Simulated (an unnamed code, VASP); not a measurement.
**One calculation of BaS, two programs**

POSCAR

```
BaS
1.0
    4.4421899995      0.0000000000      0.0000000000
   -2.2210949997      3.8470493880      0.0000000000
    0.0000000000      0.0000000000      7.7894608726
Ba S
2 2
Direct
    0.0000000000      0.0000000000      0.0000000000
    0.0000000000      0.0000000000      0.5000000000
    0.3333333333      0.6666666667      0.2500000000
    0.6666666667      0.3333333333      0.7500000000
```

The input INCAR.step1:

```
  PREC = Accurate
  ENCUT = 400
  EDIFF = 1E-5
  ISMEAR = 0
  SIGMA = 0.01
  LREAL = F
  LASPH = T
  NELM = 120
  ALGO = Normal
  ISIF = 2
  LWAVE = T
  LCHARG = F
  NBANDS = 24
  GGA = PE
  GGA_COMPAT = F
```

INCAR.step2

```
  PREC = Accurate
  ENCUT = 400
  EDIFF = 1E-6
  ISMEAR = 0
  SIGMA = 0.01
  LREAL = F
  LASPH = T
  NELM = 120
  ALGO = Normal
  ISIF = 2
  LWAVE = F
  LCHARG = F
  GGA = PE
  LHFCALC = T
  HFSCREEN = 0.2079
  PRECFOCK = Normal
  NBANDS = 24
  ISTART = 1
  GGA_COMPAT = F
```

KPOINTS

```
regular mesh
0
Gamma
  6 6 2
```

Input for the unnamed code:

```yaml
crystal:
  lattice:
    - [4.4421899995, 0.0, 0.0]
    - [-2.2210949997, 3.847049388, 0.0]
    - [0.0, 0.0, 7.7894608726]
  atoms:
    - { symbol: Ba, position: [0.0, 0.0, 0.0] }
    - { symbol: Ba, position: [0.0, 0.0, 0.5] }
    - { symbol: S, position: [0.3333333333, 0.6666666667, 0.25] }
    - { symbol: S, position: [0.6666666667, 0.3333333333, 0.75] }
kpoints:
  mp_grid: { grid: [6, 6, 2] }
  band_path:
    path:
      - [0.0, 0.0, 0.0]
      - [0.5, 0.0, 0.0]
      - [0.3333333333, 0.3333333333, 0.0]
      - [0.0, 0.0, 0.5]
      - [0.5, 0.0, 0.5]
      - [0.3333333333, 0.3333333333, 0.5]
      - [0.0, 0.5, 0.0]
    npoints: 1
hamiltonian:
  xc: hse06
scf:
  occupations: { method: fixed }
  n_extra_bands: 5
output:
  forces: true
  stress: true
  eigenvalues: true
```

Alike in both runs: task single point; functional HSE06; k mesh 6 × 6 × 2; no spin polarisation.

|  | VASP | unnamed code |
| --- | --- | --- |
| version | VASP 6.6.1 | unnamed code |
| potentials or method | VASP PAW PBE potentials, release 64 (Ba_sv, S) | plane waves, PAW |
| plane-wave cutoff (eV) | 400 | 420 |
| occupations | gaussian, width 0.01 eV | fixed |
| valence electrons in the cell | 32 | 32 |

```tsv
	VASP	unnamed code	unnamed code less VASP
gap on the k mesh at the Fermi level (eV)	3.27	3.37	+0.095
pressure (GPa)	0.3	-0.3	-0.55
traceless stress, the component that is largest in VASP (GPa)	0.10	0.01	-0.091
```

The unnamed code's warnings: stress exchange threshold loose, stress scf threshold loose.

Spin-orbit coupling is off throughout.

Cost of the runs:

|  | unnamed code | VASP |
| --- | --- | --- |
| wall time | 63 s | not given |
| run on | 4 threads | 1 core |
| processor | Arm Neoverse V1 | Intel Xeon 8259CL |
| launch command | `dft run input.yaml --threads 4 --pin off --max-ram 5529MiB --backend cpu --events-out ev --progress --plain --runs-dir out` | `mpirun -np 1 vasp_std > vasp.out` |

Each time is that of a single run on a host shared with other jobs, which can slow it. A run may also have computed things that aren't shown. The unnamed code was a development build. These times show the scale of the cost.
